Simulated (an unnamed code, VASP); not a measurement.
# One calculation of PtS2, two programs

POSCAR

```
PtS2
1.0
    3.5432000000      0.0000000000      0.0000000000
   -1.7716000000      3.0685012107      0.0000000000
    0.0000000000      0.0000000000      5.0388000000
Pt S
1 2
Direct
    0.0000000000      0.0000000000      0.0000000000
    0.6666666667      0.3333333333      0.7730000000
    0.3333333333      0.6666666667      0.2270000000
```

INCAR.step1

```
SYSTEM = PtS2
ALGO     = Normal         ! electronic algorithm
EDIFF    = 1E-5           ! SCF threshold, eV
ENCUT    = 520            ! plane-wave cutoff, eV
GGA      = PE             ! functional
ISIF     = 2              ! what is computed and relaxed
ISMEAR   = -1             ! smearing method
LASPH    = .True.         ! aspherical terms in the spheres
LCHARG   = .False.        ! write CHGCAR
LREAL    = .False.        ! projectors in reciprocal space
LWAVE    = .True.         ! write WAVECAR
NBANDS   = 18             ! bands
NELM     = 100            ! most SCF steps
PREC     = Accurate       ! precision mode
SIGMA    = 0.05           ! smearing width, eV
```

INCAR.step2

```
SYSTEM = PtS2
AEXX     = 0.2            ! exact-exchange fraction
AGGAC    = 0.81         
AGGAX    = 0.72         
ALDAC    = 0.19         
ALGO     = Normal         ! electronic algorithm
EDIFF    = 1E-6           ! SCF threshold, eV
ENCUT    = 520            ! plane-wave cutoff, eV
GGA      = B3             ! functional
ISIF     = 2              ! what is computed and relaxed
ISMEAR   = -1             ! smearing method
ISTART   = 1            
LASPH    = .True.         ! aspherical terms in the spheres
LCHARG   = .False.        ! write CHGCAR
LHFCALC  = .True.         ! exact exchange
LREAL    = .False.        ! projectors in reciprocal space
LWAVE    = .False.        ! write WAVECAR
NBANDS   = 18             ! bands
NELM     = 100            ! most SCF steps
PREC     = Accurate       ! precision mode
PRECFOCK = Normal       
SIGMA    = 0.05           ! smearing width, eV
```

Contents of KPOINTS:

```
k-points
0
Gamma
  5 5 3
  0 0 0
```

Contents of input.yaml:

```yaml
crystal:
  lattice:
    - [3.5432, 0.0, 0.0]
    - [-1.7716, 3.0685012107, 0.0]
    - [0.0, 0.0, 5.0388]
  atoms:
    - { symbol: Pt, position: [0.0, 0.0, 0.0] }
    - { symbol: S, position: [0.6666666667, 0.3333333333, 0.773] }
    - { symbol: S, position: [0.3333333333, 0.6666666667, 0.227] }
hamiltonian:
  xc: b3lyp
  pseudopotentials: { kind: paw }
kpoints:
  mp_grid: { grid: [5, 5, 3] }
  band_path:
    path:
      - [[0.0, 0.0, 0.0], [0.5, 0.0, 0.0], [0.3333333333, 0.3333333333, 0.0], [0.0, 0.0, 0.0], [0.0, 0.0, 0.5], [0.5, 0.0, 0.5], [0.3333333333, 0.3333333333, 0.5], [0.0, 0.0, 0.5]]
      - [[0.5, 0.0, 0.5], [0.5, 0.0, 0.0]]
      - [[0.3333333333, 0.3333333333, 0.0], [0.3333333333, 0.3333333333, 0.5]]
    npoints: 4
scf:
  occupations: { method: fermi_dirac, width: 0.05 }
  n_extra_bands: 7
output:
  forces: true
  stress: true
  eigenvalues: true
  fatbands: false
```

Alike in both runs: functional B3LYP; k mesh 5 × 5 × 3; occupations fermi-dirac, width 0.05 eV; no spin polarisation.

|  | VASP | unnamed code |
| --- | --- | --- |
| version | VASP 6.6.1 | unnamed code |
| potentials or method | VASP PAW PBE potentials, release 64 (Pt, S) | unnamed-code PAW |
| plane-wave cutoff (eV) | 520 | 420 |
| valence electrons in the cell | 22 | 30 |
| task | single point | band structure |

VASP gave:

```
gap on the k mesh at the Fermi level (eV)                     : 2.38
least direct gap on the mesh (eV)                             : 2.61
pressure (GPa)                                                : 14.2
traceless stress, the component that is largest in VASP (GPa) : -0.72
rms of the force components (eV/Å)                            : 0.696
```

Problem. Estimate the unnamed code's values.

Solution. gap on the k mesh at the Fermi level (eV): 2.36; least direct gap on the mesh (eV): 2.58; pressure (GPa): 14.3; traceless stress, the component that is largest in VASP (GPa): -0.62; rms of the force components (eV/Å): 0.691.

VASP's potentials were made for PBE, not for B3LYP. Atom by atom the forces differ by 0.006 eV/Å (rms over components). With one functional, cell and mesh, what is left measures potentials, basis and numerics. VASP's potentials hold 22 valence electrons a cell and the unnamed code's 30, so a difference there can come from the potentials and not from the codes.

Spin-orbit coupling is off throughout. Noted on the unnamed code's run: the k mesh misses the band edges, so the gap on the mesh is wider than the one along the path.

Cost of the runs:

|  | VASP | unnamed code |
| --- | --- | --- |
| wall time | not given | 45 s |
| run on | 1 core | 2 threads |
| processor | Intel Xeon Platinum 8259CL (Skylake/Cascade Lake) | AMD EPYC 9R45 (Zen 5) |
| launch command | `mpirun -np 1 vasp_std > vasp.out` | `dft run input.yaml --threads 2 --pin off --max-ram 5632MiB --backend cpu --events-out ev --progress --plain --runs-dir out` |

Each time is that of a single run on a host shared with other jobs, which can slow it. A time includes anything else that the run computed. The unnamed code was a development build.
